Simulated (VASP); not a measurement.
ZnS, 8 atoms in the cell. Symmetry: Pm, No. 6, monoclinic system. Conventional cell: a = 3.849 Å, b = 3.849 Å, c = 10.947 Å, α = 90.00°, β = 96.05°, γ = 90.00°. Zn (site symmetry m) has 1 S at 1.56 Å within 2.1 Å. Within 3.1 Å of Zn (site symmetry m) lie 4 S at 2.36 Å. Within 3.1 Å of Zn (site symmetry m) lie 4 S at 2.36 Å. Zn (site symmetry m) has 4 S at 2.36 Å within 3.1 Å. S (site symmetry m) has 4 Zn at 2.36 Å within 3.1 Å. Within 3.1 Å of S (site symmetry m) lie 4 Zn at 2.36 Å. Within 3.1 Å of S (site symmetry m) lie 4 Zn at 2.36 Å. S (site symmetry m) has 1 Zn at 1.56 Å within 2.1 Å.  This cell differs from its parent crystal: the part above a cut slid along it.

```yaml
Program: VASP 6.6.1
Task: single point
Functional: PBE
Potentials_or_basis: VASP PAW PBE potentials, release 64 (Zn, S)
Cutoff: 500 eV
k_mesh: 7 × 7 × 3
Occupations: gaussian, width 0.05 eV
Spin: no spin polarisation
Dipole_correction: no
Further_INCAR_settings: ALGO = Normal; EDIFF = 1e-06; NBANDS = 46
```

Potentials or basis: VASP PAW PBE potentials, release 64 (Zn, S).

Launch:

```console
$ cat potpaw_PBE.64/Zn/POTCAR potpaw_PBE.64/S/POTCAR > POTCAR
$ mpirun -np 1 vasp_std > vasp.out
```

Hardware: 1 thread of Oxide Virtual Turin-like Processor, with other jobs on the host.

Problem. Estimate the wall time of this run.

Solution. It took 3.3 min on 1 thread of Oxide Virtual Turin-like Processor (shared host), peak memory 0.34 GiB. Counts: scf iterations 16, k points 44.
